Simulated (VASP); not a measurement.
# CdTe (Imm2) in VASP: single point with PBE

Aim: the single point of CdTe with PBE.

All numbers are computed with VASP 6.6.1; they aren't measurements. Logs are shortened: lines on timing, memory, paths and dates and some standing lists are left out, and cuts for length are marked.

## 1. The cell of the first run

The structure is orthorhombic, space group Imm2 (No. 44). The conventional cell has a = 4.669 Å, b = 4.692 Å, c = 6.636 Å, α = 90.00°, β = 90.00°, γ = 90.00°. Within 3.8 Å of Cd (site symmetry mm2) lie 4 Te at 2.87 Å. Te (site symmetry mm2) has 4 Cd at 2.87 Å within 3.8 Å.

## 2. Single point, PBE

Contents of INCAR:

```
SYSTEM = CdTe
ALGO = Normal
EDIFF = 1E-6
ENCUT = 500
GGA = PE
GGA_COMPAT = .FALSE.
ISIF = 2
ISMEAR = 0
LASPH = .TRUE.
LCHARG = .FALSE.
LREAL = .FALSE.
LWAVE = .FALSE.
NBANDS = 26
NELM = 120
PREC = Accurate
SIGMA = 0.02
```

Contents of KPOINTS:

```
k-points
0
G
  8 6 8
  0 0 0
```

Contents of POSCAR:

```
CdTe
1.0
    4.6921032884      0.0000000000      0.0000000000
    0.0000000000      6.6356361065      0.0000000000
    0.0000000000      0.0000000000      4.6694399937
Cd Te
2 2
Direct
    0.0000000000     -0.0004447223      0.0000000000
    0.5000000000      0.4995552777      0.5000000000
    0.0000000000      0.2504447223      0.5000000000
    0.5000000000      0.7504447223      0.0000000000
```

Potentials or basis: VASP PAW PBE potentials, release 64 (Cd, Te).

Command:

```console
> cat potpaw_PBE.64/Cd/POTCAR potpaw_PBE.64/Te/POTCAR > POTCAR
> mpirun -np 1 vasp_std > vasp.out
```

OUTCAR:

```text
SYSTEM = CdTe
   EDIFF = 1E-6
   ENCUT = 500
   GGA = PE
   ISIF = 2
   ISMEAR = 0
   LASPH = .TRUE.
   LREAL = .FALSE.
   NELM = 120
   PREC = Accurate

 ion  position               nearest neighbor table
   1  0.000  1.000  0.000-   3 2.87   3 2.87   4 2.87   4 2.87
   2  0.500  0.500  0.500-   4 2.87   4 2.87   3 2.87   3 2.87
   3  0.000  0.250  0.500-   1 2.87   1 2.87   2 2.87   2 2.87
   4  0.500  0.750  0.000-   2 2.87   2 2.87   1 2.87   1 2.87

  LATTYP: Found a simple orthorhombic cell.
 ALAT       =     4.6694399937
 B/A-ratio  =     1.0048535359
 C/A-ratio  =     1.4210774987

  Lattice vectors:

 A1 = (   0.0000000000,   0.0000000000,   4.6694399937)
 A2 = (   4.6921032884,   0.0000000000,   0.0000000000)
 A3 = (   0.0000000000,   6.6356361065,   0.0000000000)

Analysis of symmetry for initial positions (statically):
=====================================================================
 Subroutine PRICEL returns following result:

  LATTYP: Found a body centered orthorhombic cell.
 ALAT       =     4.6694399937
 B/A-ratio  =     1.0048535359
 C/A-ratio  =     1.4210774987

  Lattice vectors:

 A1 = (  -2.3460516442,  -3.3178180532,  -2.3347199969)
 A2 = (   2.3460516442,  -3.3178180532,   2.3347199969)
 A3 = (  -2.3460516442,   3.3178180532,   2.3347199969)

   2 primitive cells build up your supercell.

 Routine SETGRP: Setting up the symmetry group for a
 simple orthorhombic supercell.

 Subroutine GETGRP returns: Found  4 space group operations
 (whereof  4 operations were pure point group operations)
 out of a pool of  8 trial point group operations.

The static configuration has the point symmetry C_2v.

Analysis of symmetry for dynamics (positions and initial velocities):
=====================================================================
 Subroutine PRICEL returns following result:

  LATTYP: Found a body centered orthorhombic cell.
 ALAT       =     4.6694399937
 B/A-ratio  =     1.0048535359
 C/A-ratio  =     1.4210774987

  Lattice vectors:

 A1 = (  -2.3460516442,  -3.3178180532,  -2.3347199969)
 A2 = (   2.3460516442,  -3.3178180532,   2.3347199969)
 A3 = (  -2.3460516442,   3.3178180532,   2.3347199969)

   2 primitive cells build up your supercell.

 Routine SETGRP: Setting up the symmetry group for a
 simple orthorhombic supercell.

 Subroutine GETGRP returns: Found  4 space group operations
 (whereof  4 operations were pure point group operations)
 out of a pool of  8 trial point group operations.

The dynamic configuration has the point symmetry C_2v.

 Subroutine INISYM returns: Found  4 space group operations
 (whereof  4 operations are pure point group operations),
 and found     2 'primitive' translations

----------------------------------------------------------------------------------------

                                     Primitive cell

  volume of cell :      72.6917

  direct lattice vectors                    reciprocal lattice vectors
    -2.346051644 -3.317818053 -2.334719997    -0.213124038 -0.150701453  0.000000000
     2.346051644 -3.317818053  2.334719997     0.000000000 -0.150701453  0.214158443
    -2.346051644  3.317818053  2.334719997    -0.213124038  0.000000000  0.214158443

  length of vectors
     4.686447740  4.686447740  4.686447740     0.261022573  0.261867842  0.302135225

  position of ions in fractional coordinates (direct lattice)
     0.000444722  0.000444722  0.000000000
     0.749555278  0.249555278  0.500000000

  ion indices of the primitive-cell ions
   primitive index   ion index
                 1           1
                 2           4

----------------------------------------------------------------------------------------

 KPOINTS: k-points

Automatic generation of k-mesh.
 Grid dimensions read from file:
 generate k-points for:    8    6    8

 Generating k-lattice:

  Cartesian coordinates                     Fractional coordinates (reciprocal lattice)
     0.026640505  0.000000000  0.000000000     0.125000000  0.000000000  0.000000000
     0.000000000  0.025116909  0.000000000     0.000000000  0.166666667  0.000000000
     0.000000000  0.000000000  0.026769805     0.000000000  0.000000000  0.125000000

  Length of vectors
     0.026640505  0.025116909  0.026769805

  Shift w.r.t. Gamma in fractional coordinates (k-lattice)
     0.000000000  0.000000000  0.000000000

 Subroutine IBZKPT returns following result:
 ===========================================

 Found    100 irreducible k-points:

 Following reciprocal coordinates:
            Coordinates               Weight
  0.000000  0.000000  0.000000      1.000000
  0.125000  0.000000  0.000000      2.000000
  0.250000  0.000000  0.000000      2.000000
  0.375000  0.000000  0.000000      2.000000
  0.500000  0.000000  0.000000      1.000000
  0.000000  0.166667  0.000000      2.000000
[... 16 lines left out ...]
  0.250000  0.000000  0.125000      4.000000
  0.375000  0.000000  0.125000      4.000000
 [... further k-points ...]
   k-points           NKPTS =    100   k-points in BZ     NKDIM =    100   number of bands    NBANDS=     26
   number of dos      NEDOS =    301   number of ions     NIONS =      4
   total plane-waves  NPLWV =  62208
   dimension x,y,z NGX =    36 NGY =   48 NGZ =   36
   dimension x,y,z NGXF=    72 NGYF=   96 NGZF=   72
   ions per type =               2   2
   NGX,Y,Z   is equivalent  to a cutoff of  12.76, 12.03, 12.82 a.u.
   NGXF,Y,Z  is equivalent  to a cutoff of  25.51, 24.05, 25.63 a.u.
 SYSTEM =  CdTe
   PREC   = accura    normal or accurate (medium, high low for compatibility)
   ISTART =      0    job   : 0-new  1-cont  2-samecut
   ICHARG =      2    charge: 1-file 2-atom 10-const
   ISPIN  =      1    spin polarized calculation?
   LNONCOLLINEAR =      F non collinear calculations
   LSORBIT =      F    spin-orbit coupling
   LASPH  =      T    aspherical Exc in radial PAW
   ENCUT  =  500.0 eV  36.75 Ry    6.06 a.u.   8.55 12.10  8.51*2*pi/ulx,y,z
   NELM   =    120;   NELMIN=  2; NELMDL= -5     # of ELM steps
   EDIFF  = 0.1E-05   stopping-criterion for ELM
   LREAL  =      F    real-space projection
   EDIFFG = 0.1E-04   stopping-criterion for IOM
   NSW    =      0    number of steps for IOM
   IBRION =     -1    ionic relax: 0-MD 1-quasi-New 2-CG
   NFREE  =      0    steps in history (QN), initial steepest desc. (CG)
   ISIF   =      2    stress and relaxation
   ISYM   =      2    0-nonsym 1-usesym 2-fastsym
   POTIM  = 0.5000    time-step for ionic-motion
   TEBEG  =    0.0;   TEEND  =   0.0 temperature during run
   PSTRESS=    0.0 pullay stress
   NELECT =      36.0000    total number of electrons
   NUPDOWN=      -1.0000    fix difference up-down
   EMIN   =  10.00;   EMAX   =-10.00  energy-range for DOS
   EFERMI =   0.00;   METHOD = LEGACY
   ISMEAR =     0;   SIGMA  =   0.02  broadening in eV -4-tet -1-fermi 0-gaus
   EFERMI_NEDOS =   21; number of points for ismear=-14 and -15
   IALGO  =     38    algorithm
   IMIX   =      4    mixing-type and parameters
     AMIX     =   0.40;   BMIX     =  1.00
     AMIX_MAG =   1.60;   BMIX_MAG =  1.00
  volume/ion in A,a.u.               =      36.35       245.27
  Fermi-wavevector in a.u.,A,eV,Ry     =   1.028026  1.942687 14.379142  1.056837
  Thomas-Fermi vector in A             =   2.162001
   LORBIT       =      0    0 simple, 1 ext, 2 COOP (PROOUT), +10 PAW based schemes
   GGA     = PE    functional components
   LHFCALC =     F    Hartree Fock is set to
   AEXX    =    0.0000 exact exchange contribution
   IVDW    =     0    specifies the selected vdW correction
   LEPSILON=     F    determine dielectric tensor
   LRPA    =     F    only Hartree local field effects (RPA)
 non-spin polarized calculation
 Gauss-broadening in eV      SIGMA  =   0.02
  energy-cutoff  :      500.00
  volume of cell :      145.38
 maximum number of plane-waves:      3720
 NGX is ok and might be reduce to    36
   NGX = 17   NGY = 25   NGZ = 17

 number of electron      36.0000001 magnetization

 Free energy of the ion-electron system (eV)
  ---------------------------------------------------
  ext. energy  EPLUGINS =         0.00000000
  ---------------------------------------------------
  free energy    TOTEN  =        -9.62513187 eV

  energy without entropy =       -9.62513187  energy(sigma->0) =       -9.62513187

 E-fermi :   1.9186     XC(G=0):  -8.2966

 val. band max:        1.7847475961   @ k =   0.0000   0.0000   0.0000
 cond. band min:       2.3448607592   @ k =   0.0000   0.0000   0.0000
 fundamental gap:      0.5601131631
 Fermi energy:         1.9186445132

 k-point     1 :       0.0000    0.0000    0.0000
  band No.  band energies     occupation
      1      -9.0477      2.00000
      2      -8.6082      2.00000
      3      -6.3089      2.00000
      4      -6.3085      2.00000
      5      -6.3081      2.00000
      6      -6.1762      2.00000
[... 18 lines left out ...]
     25       9.1418      0.00000
     26      10.2559      0.00000

 k-point     2 :       0.1250    0.0000    0.0000
  band No.  band energies     occupation
      1      -9.0140      2.00000
      2      -8.6093      2.00000
      3      -6.3032      2.00000
      4      -6.3001      2.00000
      5      -6.2822      2.00000
      6      -6.1933      2.00000
[... 18 lines left out ...]
     25       9.6087      0.00000
     26       9.6651      0.00000

 k-point     3 :       0.2500    0.0000    0.0000
  band No.  band energies     occupation
      1      -8.9252      2.00000
      2      -8.6181      2.00000
      3      -6.2891      2.00000
      4      -6.2791      2.00000
      5      -6.2129      2.00000
      6      -6.1989      2.00000
[... 572 lines left out ...]
 k-point    23 :       0.2500    0.0000    0.1250
  band No.  band energies     occupation
      1      -8.8965      2.00000
      2      -8.6142      2.00000
      3      -6.2742      2.00000
      4      -6.2691      2.00000
      5      -6.2103      2.00000
      6      -6.1995      2.00000
[... 18 lines left out ...]
     25       8.0110      0.00000
     26       8.5452      0.00000

 k-point    24 :       0.3750    0.0000    0.1250
  band No.  band energies     occupation
      1      -8.7905      2.00000
      2      -8.6395      2.00000
      3      -6.2558      2.00000
      4      -6.2464      2.00000
      5      -6.2229      2.00000
      6      -6.2131      2.00000
[... 18 lines left out ...]
     25       7.9542      0.00000
     26       9.1285      0.00000

 [... further k-points ...]

------------------------ aborting loop because EDIFF is reached ----------------------------------------

  FORCE on cell =-STRESS in cart. coord.  units (eV):
  Direction    XX          YY          ZZ          XY          YZ          ZX
  --------------------------------------------------------------------------------------
  -------------------------------------------------------------------------------------
  Total       -0.0818317     -0.0396900      0.0826666      0.0000000      0.0000000      0.0000000
  in kB       -0.9018142     -0.4373978      0.9110150      0.0000000      0.0000000      0.0000000
  external PRESSURE =      -0.1427323 kB  Pullay stress =       0.0000000 kB

 VOLUME and BASIS-vectors are now :
 -----------------------------------------------------------------------------
  energy-cutoff  :      500.00
  volume of cell :      145.38
      direct lattice vectors                 reciprocal lattice vectors
     4.692103288  0.000000000  0.000000000     0.213124038  0.000000000  0.000000000
     0.000000000  6.635636106  0.000000000     0.000000000  0.150701453  0.000000000
     0.000000000  0.000000000  4.669439994     0.000000000  0.000000000  0.214158443

 POSITION                                       TOTAL-FORCE (eV/Angst)
 -----------------------------------------------------------------------------------
      0.00000      6.63269      0.00000         0.000000     -0.000143     -0.000000
      2.34605      3.31487      2.33472         0.000000     -0.000143     -0.000000
      0.00000      1.66186      2.33472        -0.000000      0.000143      0.000000
      2.34605      4.97968      0.00000        -0.000000      0.000143      0.000000
 -----------------------------------------------------------------------------------
    total drift:                                0.000000     -0.000039     -0.000001

  FREE ENERGIE OF THE ION-ELECTRON SYSTEM (eV)
  ---------------------------------------------------
  free  energy   TOTEN  =        -9.6251318689 eV

  energy  without entropy=       -9.6251318689  energy(sigma->0) =       -9.62513187
```

Wall time 6.6 min (1 thread of Oxide Virtual Turin-like, shared host); peak memory 0.42 GiB.

What came out:

- Free energy: -9.6251 eV
- Pressure: 0.0 GPa
- Band gap on the k mesh: 0.56 eV

Stress tensor (GPa, compression positive):
```
-0.09  0.00  0.00
 0.00 -0.04  0.00
 0.00  0.00  0.09
```

Caveat: semilocal functionals underestimate gaps, and a narrow one can read as zero; spin-orbit coupling is left out, which moves the levels of the heavy elements.
